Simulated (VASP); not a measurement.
# H in VASP: further runs, part 2 of 2

VASP 6.6.1. Earlier steps stand in the parts before.

### 4 Single point, PBEsol

This run uses another cell than the first one, of 3.13 Å³/atom.

Contents of INCAR:

```
SYSTEM = H
PREC     = Accurate       ! precision mode
ENCUT    = 500            ! plane-wave cutoff, eV
EDIFF    = 1E-6           ! SCF threshold, eV
ISMEAR   = 0              ! smearing method
SIGMA    = 0.01           ! smearing width, eV
LREAL    = .False.        ! projectors in reciprocal space
LASPH    = .True.         ! aspherical terms in the spheres
NELM     = 120            ! most SCF steps
ALGO     = Normal         ! electronic algorithm
ISIF     = 2              ! what is computed and relaxed
LWAVE    = .False.        ! write WAVECAR
LCHARG   = .True.         ! write CHGCAR
GGA      = PS             ! functional
LELF     = .True.         ! ELF
LVHAR    = .True.       
NBANDS   = 8              ! bands
GGA_COMPAT= .False.
```

Contents of KPOINTS:

```
Automatic mesh
0
Gamma
  10 10 10
  0 0 0
```

Contents of POSCAR:

```
H
1.0
   -1.0305953273      1.0305953273      1.4744893318
    1.0305953273     -1.0305953273      1.4744893318
    1.0305953273      1.0305953273     -1.4744893318
H
2
Direct
    0.8726064710      0.8726064710      0.0000000000
    0.1273935290      0.1273935290      0.0000000000
```

Potentials or basis: VASP PAW PBE potentials, release 64 (H).

The run is started by

```bash
$ cat potpaw_PBE.64/H/POTCAR > POTCAR
$ mpirun -np 1 vasp_std > vasp.out
```

OUTCAR:

```text
SYSTEM = H
   PREC = Accurate
   ENCUT = 500
   EDIFF = 1E-6
   ISMEAR = 0
   LREAL = .False.
   LASPH = .True.
   NELM = 120
   ISIF = 2
   GGA = PS

 ion  position               nearest neighbor table
   1  0.873  0.873  0.000-   2 0.75
   2  0.127  0.127  0.000-   1 0.75

  LATTYP: Found a body centered tetragonal cell.
 ALAT       =     2.0611906546
 C/A-ratio  =     1.4307161043

  Lattice vectors:

 A1 = (  -1.0305953273,   1.0305953273,   1.4744893318)
 A2 = (   1.0305953273,  -1.0305953273,   1.4744893318)
 A3 = (   1.0305953273,   1.0305953273,  -1.4744893318)

Analysis of symmetry for initial positions (statically):
=====================================================================
 Subroutine PRICEL returns:
 Original cell was already a primitive cell.

 Routine SETGRP: Setting up the symmetry group for a
 body centered tetragonal supercell.

 Subroutine GETGRP returns: Found 16 space group operations
 (whereof 16 operations were pure point group operations)
 out of a pool of 16 trial point group operations.
[... 159 lines left out ...]
  free energy    TOTEN  =        -5.89662402 eV

  energy without entropy =       -5.89662402  energy(sigma->0) =       -5.89662402

 E-fermi :   0.0552     XC(G=0): -10.3288

 val. band max:       -0.2057883649   @ k =   0.5000   0.5000   0.4000
 cond. band min:       3.4776789409   @ k =   0.5000   0.0000   0.0000
 fundamental gap:      3.6834673058
 Fermi energy:         0.0551642992

 k-point     1 :       0.0000    0.0000    0.0000
  band No.  band energies     occupation
      1     -13.8001      2.00000
      2      27.9203      0.00000
      3      29.8961      0.00000
      4      42.2591      0.00000
      5      42.2591      0.00000
      6      42.7357      0.00000
      7      42.7357      0.00000
      8      45.8132      0.00000
[... 243 lines left out ...]
 k-point    24 :       0.4000    0.3000    0.0000
  band No.  band energies     occupation
      1      -2.2742      2.00000
      2       7.3896      0.00000
      3      13.8034      0.00000
      4      24.9478      0.00000
      5      27.8921      0.00000
      6      47.1246      0.00000
      7      52.5392      0.00000
      8      54.2765      0.00000

 [... further k-points ...]
[... 5 lines left out ...]
  --------------------------------------------------------------------------------------
  -------------------------------------------------------------------------------------
  Total        1.5672819      1.5672819      1.5645165      0.0000000     -0.0000000      0.0000000
  in kB      400.8480093    400.8480093    400.1407463      0.0000000     -0.0000000      0.0000000
  external PRESSURE =     400.6122550 kB  Pullay stress =       0.0000000 kB

 VOLUME and BASIS-vectors are now :
 -----------------------------------------------------------------------------
  energy-cutoff  :      500.00
  volume of cell :        6.26
      direct lattice vectors                 reciprocal lattice vectors
    -1.030595327  1.030595327  1.474489332     0.000000000  0.485156479  0.339100453
     1.030595327 -1.030595327  1.474489332     0.485156479  0.000000000  0.339100453
     1.030595327  1.030595327 -1.474489332     0.485156479  0.485156479  0.000000000

 POSITION                                       TOTAL-FORCE (eV/Angst)
 -----------------------------------------------------------------------------------
      0.00000      0.00000      2.57330        -0.000000     -0.000000     -0.010678
      0.00000      0.00000      0.37568         0.000000      0.000000      0.010678
 -----------------------------------------------------------------------------------
    total drift:                                0.000000     -0.000000      0.000000

  FREE ENERGIE OF THE ION-ELECTRON SYSTEM (eV)
  ---------------------------------------------------
  free  energy   TOTEN  =        -5.8966240164 eV

  energy  without entropy=       -5.8966240164  energy(sigma->0) =       -5.89662402
```

OSZICAR:

```text
N       E                     dE             d eps       ncg     rms          rms(c)
DAV:   1    -0.603831957957E+01   -0.60383E+01   -0.83152E+02  1848   0.203E+02
DAV:   2    -0.613122574240E+01   -0.92906E-01   -0.92906E-01  2176   0.621E+00
DAV:   3    -0.613125890600E+01   -0.33164E-04   -0.33164E-04  1896   0.109E-01
DAV:   4    -0.613125890733E+01   -0.13352E-08   -0.13352E-08  2360   0.682E-04
DAV:   5    -0.613125890733E+01   -0.56843E-13   -0.44339E-13  1848   0.204E-06    0.390E+00
DAV:   6    -0.597415582619E+01    0.15710E+00   -0.48804E-02  1736   0.816E-01    0.224E+00
DAV:   7    -0.589634698461E+01    0.77809E-01   -0.10083E-01  1720   0.129E+00    0.119E-01
DAV:   8    -0.589659011671E+01   -0.24313E-03   -0.26552E-04  1880   0.112E-01    0.367E-02
DAV:   9    -0.589662424779E+01   -0.34131E-04   -0.22596E-05  2200   0.312E-02    0.368E-03
DAV:  10    -0.589662401644E+01    0.23135E-06   -0.27756E-08  1336   0.120E-03
   1 F= -.58966240E+01 E0= -.58966240E+01  d E =0.000000E+00
```

stdout:

```text
POSCAR found type information on POSCAR H
 POSCAR found :  1 types and       2 ions
 scaLAPACK will be used
 -----------------------------------------------------------------------------
|                                                                             |
|                                                                             |
|     You enforced a specific xc type in the INCAR file but a different       |
|     I HOPE YOU KNOW WHAT YOU ARE DOING!                                     |
|                                                                             |
 -----------------------------------------------------------------------------

 LDA part: xc-table for (Slater+PW92), standard interpolation
 POSCAR, INCAR and KPOINTS ok, starting setup
 FFT: planning ... GRIDC
 FFT: planning ... GRID_SOFT
 FFT: planning ... GRID
 WAVECAR not read
 entering main loop
```

Wall time 4.6 s (1 thread of Intel Xeon 8481C, shared host); peak memory 0.1 GiB.

Results:

- Free energy: -5.8966 eV
- Pressure: 40.1 GPa
- Largest force: 0.011 eV/Å
- Band gap on the k mesh: 3.68 eV (least direct gap 4.24 eV)

Forces in eV/Å, atoms in the order of the input:
```
H    0.000  0.000 -0.011
H    0.000  0.000  0.011
```

Caveat: the cell stands under pressure; this functional lacks dispersion, which holds the molecules together, so the pressure and a relaxed volume are unreliable; the PAW data sets were made with another functional, which shifts forces and pressure a little. A k mesh can miss the band edges.

### 5 Overview

```csv
task,cell,k mesh,smearing,gap on the mesh (eV),pressure (GPa),largest force (eV/Å)
single point,"a = 3.204, b = 3.288, c = 3.288 Å, angles 113.0, 113.1, 103.5°, 2 atoms, atomic positions A",10 × 10 × 10,gaussian 0.02 eV,9.60,5.1,3.86
relaxation of cell and atoms,"relaxed from a = 3.156 Å, angles 115.2, 115.2, 98.6°, 2 atoms, atomic positions B",8 × 8 × 8,gaussian 0.1 eV,8.56,-0.1,0.01
single point,"a = 2.073 Å, angles 120.4, 120.4, 89.3°, 2 atoms, atomic positions C",10 × 10 × 10,gaussian 0.01 eV,3.68,40.1,0.01
```

Alike in all rows: level PBEsol; potentials or basis VASP PAW PBE potentials, release 64 (H); no spin polarisation; cutoff (eV) 500.

Caveats: this functional lacks dispersion, which holds the molecules together, so the pressure and a relaxed volume are unreliable; the PAW data sets were made with another functional, which shifts forces and pressure a little; the stress differs along the axes, from -0 to 16 GPa (at least some runs); the cell stands under pressure (at least some runs).

Absolute energies hang on the potentials; compare differences alone.
